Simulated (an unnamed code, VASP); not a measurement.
**InP in VASP and in the unnamed code**

File POSCAR:

```
InP
1.0
    0.0000000000      2.9305000000      2.9305000000
    2.9305000000      0.0000000000      2.9305000000
    2.9305000000      2.9305000000      0.0000000000
In P
1 1
Direct
    0.0000000000      0.0000000000      0.0000000000
    0.2500000000      0.2500000000      0.2500000000
```

The input INCAR.step1:

```
ALGO = Normal
EDIFF = 1E-5
ENCUT = 400
GGA = PE
GGA_COMPAT = False
ISIF = 2
ISMEAR = 0
KPAR = 4
LASPH = True
LCHARG = False
LORBIT = 11
LORBMOM = True
LREAL = False
LSORBIT = True
LWAVE = True
MAGMOM = 0 0 0 0 0 0
NBANDS = 30
NELM = 200
PREC = Accurate
SIGMA = 0.02
```

The input INCAR.step2:

```
AEXX = 0.25
ALGO = Normal
EDIFF = 1E-6
ENCUT = 400
GGA = PE
GGA_COMPAT = False
ISIF = 2
ISMEAR = 0
ISTART = 1
KPAR = 4
LASPH = True
LCHARG = False
LHFCALC = True
LORBIT = 11
LORBMOM = True
LREAL = False
LSORBIT = True
LWAVE = False
MAGMOM = 0 0 0 0 0 0
NBANDS = 30
NELM = 200
PREC = Accurate
PRECFOCK = Normal
SIGMA = 0.02
```

KPOINTS

```
k-points
0
Gamma
  5 5 5
```

The input input.yaml:

```yaml
crystal:
  lattice: { a: 5.861, b: 5.861, c: 5.861, alpha: 90.0, beta: 90.0, gamma: 90.0 }
  space_group: 216
  reduce_to_primitive: true
  atoms:
    - { symbol: In, wyckoff: "4a", position: [0.0, 0.0, 0.0] }
    - { symbol: P, wyckoff: "4c", position: [0.25, 0.25, 0.25] }
hamiltonian:
  xc: pbe0
  pseudopotentials: { kind: paw_fr }
magnetization:
  noncollinear: true
  spin_orbit: true
kpoints:
  mp_grid: { grid: [5, 5, 5] }
scf:
  occupations: { method: gaussian, width: 0.02 }
  n_extra_bands: 6
output:
  forces: true
  stress: true
  eigenvalues: true
  dos: { projected: true, de: 0.05 }
  write_density: true
  write_potential: true
  elf: true
  volumetric_format: npy
```

Alike in both runs: functional PBE0; k mesh 5 × 5 × 5; occupations gaussian, width 0.02 eV; non-collinear spin, spin-orbit coupling.

```csv
,VASP,unnamed code
version,VASP 6.6.1,unnamed code
potentials or method,"VASP PAW PBE potentials, release 64 (In_d, P)",unnamed-code PAW
plane-wave cutoff (eV),400,420
valence electrons in the cell,18,18
task,single point,projected density of states
```

|  | VASP | unnamed code | unnamed code less VASP |
| --- | --- | --- | --- |
| pressure (GPa) | 0.9 | 1.3 | +0.34 |

The k mesh is coarse, so the values compare programs but aren't converged. Noted on the unnamed code's run: odd divisions of the mesh miss points on the zone boundary, where band edges often lie, so the gap on the mesh can be too wide.

How long it took:

|  | VASP | unnamed code |
| --- | --- | --- |
| wall time | not given | 163 s |
| run on | 4 cores (one MPI rank each) | 1 thread |
| processor | Intel Xeon Platinum 8259CL (Skylake/Cascade Lake) | Arm Neoverse V1 |
| launch command | `mpirun -np 4 vasp_ncl > vasp.out` | `dft run input.yaml --threads 1 --pin off --max-ram 2560MiB --backend cpu --events-out ev --progress --plain --runs-dir out` |

Each run was timed once on a shared host, so it is rough. A run may also have computed things that aren't shown. The unnamed code was a development build.
